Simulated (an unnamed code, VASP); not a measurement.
# Two plane-wave programs on B3As5

File INCAR:

```
SYSTEM = B3As5
PREC = Accurate
ENCUT = 600
EDIFF = 1E-6
ISMEAR = 0
SIGMA = 0.1
LREAL = .FALSE.
LASPH = .TRUE.
NELM = 100
ALGO = Fast
ISIF = 3
LWAVE = .FALSE.
LCHARG = .FALSE.
GGA = PE
IBRION = 2
NSW = 100
EDIFFG = -0.01
```

File KPOINTS:

```
regular mesh
0
G
  12 12 4
  0 0 0
```

File POSCAR:

```
B3As5
1.0
    3.4671705439      0.0000000000      0.0000000000
   -1.7335852720      3.0026577703      0.0000000000
    0.0000000000      0.0000000000     12.3721857700
B As
3 5
Direct
    0.0000000000      0.0000000000      0.4787242620
    0.3333333333      0.6666666667      0.0321382383
    0.6666666667      0.3333333333      0.2558185965
    0.6666666667      0.3333333333      0.4246359602
    0.0000000000      0.0000000000      0.9760323112
    0.3333333333      0.6666666667      0.2011396646
    0.0000000000      0.0000000000      0.6480665532
    0.3333333333      0.6666666667      0.7649444140
```

Input for the unnamed code:

```yaml
crystal:
  lattice:
    - [3.4671705439, 0.0, 0.0]
    - [-1.733585272, 3.0026577703, 0.0]
    - [0.0, 0.0, 12.37218577]
  atoms:
    - { symbol: B, position: [0.0, 0.0, 0.478724262] }
    - { symbol: B, position: [0.3333333333, 0.6666666667, 0.0321382383] }
    - { symbol: B, position: [0.6666666667, 0.3333333333, 0.2558185965] }
    - { symbol: As, position: [0.6666666667, 0.3333333333, 0.4246359602] }
    - { symbol: As, position: [0.0, 0.0, 0.9760323112] }
    - { symbol: As, position: [0.3333333333, 0.6666666667, 0.2011396646] }
    - { symbol: As, position: [0.0, 0.0, 0.6480665532] }
    - { symbol: As, position: [0.3333333333, 0.6666666667, 0.764944414] }
basis:
  ecutwfc: 420
kpoints:
  mp_grid: { grid: [12, 12, 4] }
hamiltonian:
  xc: pbe
scf:
  occupations: { method: gaussian, width: 0.1 }
output:
  forces: true
  stress: true
  eigenvalues: true
relax:
  adjacent_minimum: "off"
  f_tol: 0.01
  max_steps: 80
  cell: { stress_tol: 0.05 }
```

Alike in both runs: task relaxation of cell and atoms; functional PBE; k mesh 12 × 12 × 4; occupations gaussian, width 0.1 eV; no spin polarisation.

|  | VASP | unnamed code |
| --- | --- | --- |
| version | VASP 6.6.1 | unnamed code |
| potentials or method | VASP PAW PBE potentials, release 64 (B, As) | scalar-relativistic, plane waves, PAW |
| plane-wave cutoff (eV) | 600 | 420 |
| valence electrons in the cell | 34 | 84 |

|  | VASP | unnamed code | unnamed code less VASP |
| --- | --- | --- | --- |
| gap on the k mesh at the Fermi level, each at its own relaxed structure (eV) | none | none | - |
| relaxed volume (Å³/atom) | 16.04 | 15.98 | -0.057 |
| relaxed length of the cell vector where the two differ most in proportion (Å) | 3.458 | 3.454 | -0.0042 |

A gap of «none» marks a metal or a gap that the smearing closes. VASP's potentials hold 34 valence electrons a cell and the unnamed code's 84, so a difference there can come from the potentials and not from the codes.

Time and hardware:

|  | unnamed code | VASP |
| --- | --- | --- |
| wall time | 145 s | not given |
| run on | 1 thread | 1 core |
| processor | Intel Xeon 6975P-C (Granite Rapids) | virtual AMD Turin |
| launch command | `dft run input.yaml --threads 1 --pin off --max-ram 2560MiB --backend cpu --events-out ev --progress --plain --runs-dir out` | `mpirun -np 1 vasp_std > vasp.out` |

Each time is that of a single run on a shared host, so it is rough. The unnamed code's time covers its whole relaxation, of 6 steps. The unnamed code was a development build.
